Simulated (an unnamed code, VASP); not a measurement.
**Ir in VASP and in the unnamed code**

```
Ir
1.0
     0.00000    1.96769    2.01568
     1.96769    0.00000    2.01568
     1.96769    1.96769    0.00000
Ir
1
Direct
  0.00000 0.00000 0.00000
```

Change from the starting cell: strain +0.025 along x and y, +0.050 along z, atoms carried along.

Alike in both runs: task single point; functional r2SCAN; k mesh 22 × 22 × 22; occupations gaussian, width 0.15 eV; no spin polarisation.

|  | VASP | unnamed code |
| --- | --- | --- |
| version | VASP 6.6.1 | unnamed code |
| potentials or method | VASP PAW PBE potentials, release 64 (Ir) | scalar-relativistic, plane waves, PAW |
| plane-wave cutoff (eV) | 520 | 500 |
| valence electrons in the cell | 9 | 17 |

```tsv
	VASP	unnamed code	unnamed code less VASP
gap on the k mesh at the Fermi level (eV)	none	none	-
pressure (GPa)	-26.2	-27.8	-1.55
traceless stress, the component that is largest in VASP (GPa)	-4.63	-4.63	-0.004
```

VASP's potentials were made for PBE, not for r2SCAN. A gap of «none» marks a metal or a gap that the smearing closes. VASP's potentials hold 9 valence electrons a cell and the unnamed code's 17, so a difference there can come from the potentials and not from the codes.

Neither program's run includes spin-orbit coupling.

Time and hardware:

- unnamed code: 22 s of wall time on 1 thread of an AMD EPYC 7R43 (Zen 3), started by `dft run input.yaml --threads 1 --pin off --max-ram 2560MiB --backend cpu --events-out ev --progress --plain --runs-dir out`.

Each run was timed once on a shared host, so it is rough. A time includes anything else that the run computed. The unnamed code was a development build. These times show the scale of the cost.
